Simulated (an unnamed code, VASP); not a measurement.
# Two plane-wave programs on P

```
CELL_PARAMETERS angstrom
-1.54986 2.30455 2.21426
1.54986 -2.30455 2.21426
1.54986 2.30455 -2.21426
ATOMIC_POSITIONS crystal
P 0.80331 0.05331 0.75000
P 0.19669 0.94669 0.25000
```

Alike in both runs: task single point; functional PBEsol; k mesh 20 × 20 × 20; occupations gaussian, width 0.15 eV; no spin polarisation.

|  | VASP | unnamed code |
| --- | --- | --- |
| version | VASP 6.6.1 | unnamed code |
| potentials or method | VASP PAW PBE potentials, release 64 (P) | scalar-relativistic, plane waves, PAW |
| plane-wave cutoff (eV) | 520 | 420 |
| valence electrons in the cell | 10 | 10 |

|  | VASP | unnamed code | unnamed code less VASP |
| --- | --- | --- | --- |
| gap on the k mesh at the Fermi level (eV) | none | none | - |
| pressure (GPa) | 0.9 | 0.9 | -0.06 |
| traceless stress, the component that is largest in VASP (GPa) | -14.35 | -14.22 | +0.132 |
| rms of the force components (eV/Å) | 0.511 | 0.503 | -0.0084 |

VASP's potentials were made for PBE, not for PBEsol. Atom by atom the forces differ by 0.008 eV/Å (rms over components). A gap of «none» marks a metal or a gap that the smearing closes.

Time and hardware:

|  | VASP | unnamed code |
| --- | --- | --- |
| wall time | not given | 13 s |
| run on | 1 core | 1 thread |
| processor | AMD EPYC 9R45 (Zen 5) | Intel Xeon Platinum 8488C (Sapphire Rapids) |
| launch command | `mpirun -np 1 vasp_std > vasp.out` | `dft run input.yaml --threads 1 --pin off --max-ram 2560MiB --backend cpu --events-out ev --progress --plain --runs-dir out` |

Each run was timed once on a shared host, so it is rough. A run may also have computed things that aren't shown. The unnamed code was a development build.
